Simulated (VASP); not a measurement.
Set up this calculation in VASP 6.6.1, as the native input.

* Task: electric field gradients
* Functional: PBE
* Potentials or basis: VASP PAW PBE potentials, release 64 (V_sv)
* Cutoff: 520 eV
* k mesh: 16 × 16 × 16
* Occupations: fermi-dirac, width 0.05 eV
* Spin: collinear spin, ferromagnetic start
* Starting moments: [1.5] μB
* Dipole correction: no
* Further INCAR settings: ALGO = Normal; EDIFF = 1e-08; NBANDS = 16

The structure of V lies in POSCAR:

```
V
1.0
    0.0000000000      1.9106618673      1.9106618673
    1.9106618673      0.0000000000      1.9106618673
    1.9106618673      1.9106618673      0.0000000000
V
1
Direct
    0.0000000000      0.0000000000      0.0000000000
```

This isn't the form of V at room conditions, which is bcc.

The input as run:

INCAR

```
PREC = Accurate
ENCUT = 520
EDIFF = 1E-8
ISMEAR = -1
SIGMA = 0.05
LREAL = False
LASPH = True
NELM = 150
ALGO = Normal
ISIF = 2
LWAVE = False
LCHARG = False
ISPIN = 2
MAGMOM = 1.5
LORBIT = 11
LMAXMIX = 4
GGA = PE
LEFG = True
NBANDS = 16
```

KPOINTS

```
Automatic mesh
0
Gamma
  16 16 16
```

Potentials or basis: VASP PAW PBE potentials, release 64 (V_sv).

Launch:

```console
$ cat potpaw_PBE.64/V_sv/POTCAR > POTCAR
$ mpirun -np 1 vasp_std > vasp.out
```

Results of the run:

* Pressure: -0.4 GPa
* Net moment: 0.00 μB per cell
* Largest electric field gradient by atom: under 0.05 V/Å² on every atom
* Valence electrons inside the program's atomic spheres: V 11.58

Caveat: the moments typed at the start vanished in this run.

It took 27 s on 1 thread of Intel(R) Xeon(R) 6975P-C (Granite Rapids), on a shared host, peak memory 0.17 GiB.
